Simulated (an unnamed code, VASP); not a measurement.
**GaPH in VASP and in the unnamed code**

Contents of INCAR:

```
PREC = Accurate
ENCUT = 400
EDIFF = 1E-6
ISMEAR = 0
SIGMA = 0.05
LREAL = False
LASPH = True
NELM = 200
ALGO = Normal
ISIF = 2
LWAVE = False
LCHARG = False
ISPIN = 2
MAGMOM = 0 0 1
LORBIT = 11
LDIPOL = True
IDIPOL = 3
DIPOL = 0.5 0.5 0.303
GGA = PE
IVDW = 12
NBANDS = 20
GGA_COMPAT = False
NELMDL = -8
```

The input KPOINTS:

```
regular mesh
0
Gamma
  9 9 1
```

The input POSCAR:

```
GaPH
1.0
    3.8810983029      0.0000000000      0.0000000000
   -1.9405491515      3.3611297249      0.0000000000
    0.0000000000      0.0000000000     17.3954031429
Ga P H
1 1 1
Direct
    0.3333333333      0.6666666667      0.2526761298
    0.6666666667      0.3333333333      0.2299458062
    0.3333333333      1.0000000000      0.4251354845
```

Input for the unnamed code:

```yaml
crystal:
  lattice:
    - [3.8810983029, 0.0, 0.0]
    - [-1.9405491515, 3.3611297249, 0.0]
    - [0.0, 0.0, 17.3954031429]
  atoms:
    - { symbol: Ga, position: [0.3333333333, 0.6666666667, 0.2526761298] }
    - { symbol: P, position: [0.6666666667, 0.3333333333, 0.2299458062] }
    - { symbol: H, position: [0.3333333333, 1.0, 0.4251354845], spin: 1.0 }
basis:
  ecutwfc: 420
kpoints:
  mp_grid: { grid: [9, 9, 1] }
hamiltonian:
  xc: pbe
  dispersion: d3bj
scf:
  occupations: { method: gaussian, width: 0.05 }
output:
  forces: true
  eigenvalues: true
  populations: true
magnetization:
  spin_polarized: true
efield:
  axis: 3
  dipole_correction: true
  ramp_width: 0.04
```

Alike in both runs: task single point; functional PBE; dispersion D3(BJ); k mesh 9 × 9 × 1; occupations gaussian, width 0.05 eV; collinear spin.

```csv
,VASP,unnamed code
version,VASP 6.6.1,unnamed code
potentials or method,"VASP PAW PBE potentials, release 64 (Ga_d, P, H)","scalar-relativistic, plane waves, PAW"
plane-wave cutoff (eV),400,420
valence electrons in the cell,19,19
```

VASP gave:

* gap on the k mesh at the Fermi level (eV): 1.62
* least direct gap on the mesh (eV): 2.00
* rms of the force components (eV/Å): 0.033
* net moment per atom (μB): 0.33
* size of the moment on the site where the two differ most (μB): 0.38

Which values does the unnamed code return?

gap on the k mesh at the Fermi level (eV): 1.61; least direct gap on the mesh (eV): 1.99; rms of the force components (eV/Å): 0.032; net moment per atom (μB): 0.33; size of the moment on the site where the two differ most (μB): 0.88.

Site moments also hang on the region over which each program counts them. Atom by atom the forces differ by 0.002 eV/Å (rms over components). The unnamed code's warnings: stability check not made.

Time and hardware:

|  | VASP | unnamed code |
| --- | --- | --- |
| wall time | not given | 29 s |
| run on | 1 core | 1 thread |
| processor | virtual AMD Turin | Intel Xeon Platinum 8275CL (Skylake/Cascade Lake) |
| launch command | `mpirun -np 1 vasp_std > vasp.out` | `dft run input.yaml --threads 1 --pin off --max-ram 3072MiB --backend cpu --events-out ev --progress --plain --runs-dir out` |

Each run was timed once on a shared host, so it is rough. A run may also have computed things that aren't shown. The unnamed code was a development build. These times show the scale of the cost.
